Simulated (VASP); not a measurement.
A run of VASP 6.6.1 is set up as follows.

Contents of INCAR:

```
SYSTEM = GaAs2
  PREC = Accurate
  ENCUT = 500
  EDIFF = 1E-7
  ISMEAR = 0
  SIGMA = 0.2
  LREAL = .False.
  LASPH = .True.
  NELM = 120
  ALGO = Normal
  ISIF = 3
  LWAVE = .False.
  LCHARG = .False.
  GGA = PE
  IBRION = 2
  NSW = 36
  EDIFFG = -0.08
  GGA_COMPAT = .False.
  NELMIN = 4
```

Contents of KPOINTS:

```
regular mesh
0
Gamma
  5 5 5
  0 0 0
```

File POSCAR:

```
GaAs2
1.0
    2.3093198200      1.3332864200      4.4014430400
   -2.3093198200      1.3332864200      4.4014430400
    0.0000000000     -2.6665728400      4.4014430400
Ga As
1 2
Direct
    0.5000000000      0.5000000000      0.5000000000
    0.2746442900      0.2746442900      0.2746442900
    0.7253557100      0.7253557100      0.7253557100
```

Potentials or basis: VASP PAW PBE potentials, release 64 (Ga_d, As).

Launch:

```console
$ cat potpaw_PBE.64/Ga_d/POTCAR potpaw_PBE.64/As/POTCAR > POTCAR
$ mpirun -np 1 vasp_std > vasp.out
```

(1) Predict the band gap on the k mesh.

(2) What does it give for the relaxed volume?

Answers

(1) zero (an odd number of electrons rules out a gap without spin polarisation).

(2) 20.95 Å³/atom.

Caveat: the volume moved by over 15 % at a fixed basis, so the end points are rough; an odd number of electrons without spin polarisation forces a metal; a magnetic or distorted state may lie lower.

Cost: the PBE cell relaxation behind this (3 atoms in its input) took 8.1 min of wall time on one MPI rank of Intel Xeon 8481C. The host was shared, so the time is rough.
